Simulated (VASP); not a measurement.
Here is a VASP 6.6.1 calculation.

INCAR

```
  PREC = Accurate
  ENCUT = 520
  EDIFF = 1E-6
  ISMEAR = -1
  SIGMA = 0.01
  LREAL = Auto
  LASPH = True
  NELM = 120
  ALGO = Normal
  ISIF = 2
  LWAVE = False
  LCHARG = False
  GGA = PE
  NBANDS = 154
  GGA_COMPAT = False
```

The input KPOINTS:

```
Automatic mesh
0
Gamma
  1 1 1
```

POSCAR

```
Si16O31
1.0
   -5.0813926900      5.0813926900      7.0944098900
    5.0813926900     -5.0813926900      7.0944098900
    5.0813926900      5.0813926900     -7.0944098900
Si O
16 31
Direct
    0.0819202516      0.0881674755      0.7064582071
    0.1440210212      0.6501921741      0.2556319238
    0.6112486107      0.0928911153      0.2084047394
    0.6176451184      0.6322347180      0.7238292581
    0.4593571026      0.1970814588     -0.0622780376
    0.5246078745      0.7486879327      0.5388002269
    0.9816623161      0.2848131702      0.5231676009
    1.0057041983      0.8088791173      0.0284043652
    0.0434351591      0.2805069928      0.0369526029
   -0.0228902169      0.7106431401      0.4668485770
    0.5211621088      0.2455498106      0.4965053821
    0.5081807252      0.7202213005     -0.0035681630
    0.1538694231      0.1858366923      0.3172958770
    0.1294987893      0.6573409058      0.7809558895
    0.6631707943      0.1385690854      0.7712981625
    0.6054823851      0.5694364575      0.2324282145
    0.0774301870      0.1569484380      0.8867964784
    0.0243282790      0.6588339397      0.3206258325
    0.5181979898      0.1493636065      0.3095553584
    0.5212005115      0.6503207192      0.8204812624
    0.0234984946      0.4729205333      0.6811923056
    0.0325608216      0.9994616993      0.1584216019
    0.4959360391      0.3795182522      0.1024872196
    0.6225033296      0.9439214654      0.6715841287
    0.2677214778      0.1127388243      0.7696494296
    0.3306425744      0.7249490234      0.4373456127
    0.7959097971      0.2162542721      0.3452368403
    0.8114856325      0.7154466607      0.8917275087
    0.3380679613      0.1914073752      0.4379982548
    0.3192697087      0.6904136733      0.9197609037
    0.8515652884      0.2260617734      0.9486303357
    0.7958569950      0.5898049485      0.3539265579
    0.1446749074      0.2796641566      0.2216725716
    0.1048988579      0.6889129881      0.6281994832
    0.6342506974      0.1925091904      0.6330414058
    0.5763812770      0.6302047089      0.1005106322
    0.1060868560      0.4632578378      0.0975860187
   -0.0233911043      0.8960101928      0.5560613242
    0.5865793470      0.4388277867      0.5905711953
    0.6146050689      0.9121219217      0.1503313511
    0.1031171961      0.2782053915      0.4604839119
    0.0716544104      0.7836260864      0.9021639244
    0.5539967621      0.2037357050      0.8490360247
    0.5553161179      0.6682581739      0.3748123794
    0.5139953212      0.0885299563      0.0199890680
    1.0018194581      0.1799900245      0.6083205310
    1.1071432500      0.7491992782      0.1610211539
```

Potentials or basis: VASP PAW PBE potentials, release 64 (Si, O).

The run is started by

```console
$ cat potpaw_PBE.64/Si/POTCAR potpaw_PBE.64/O/POTCAR > POTCAR
$ mpirun -np 1 vasp_gam > vasp.out
```

(1) Predict the largest force.

(2) What does it give for the band gap on the k mesh?

(3) Predict the pressure.

Answers

(1) 0.041 eV/Å.

(2) 5.62 eV.

(3) -0.9 GPa.

Caveat: the k points lie up to 0.76 Å⁻¹ apart.

Time and hardware: the PBE single point behind this (47 atoms in its input) needed 8.2 min on one MPI rank of Intel Xeon 8259CL. The host was shared with other jobs.
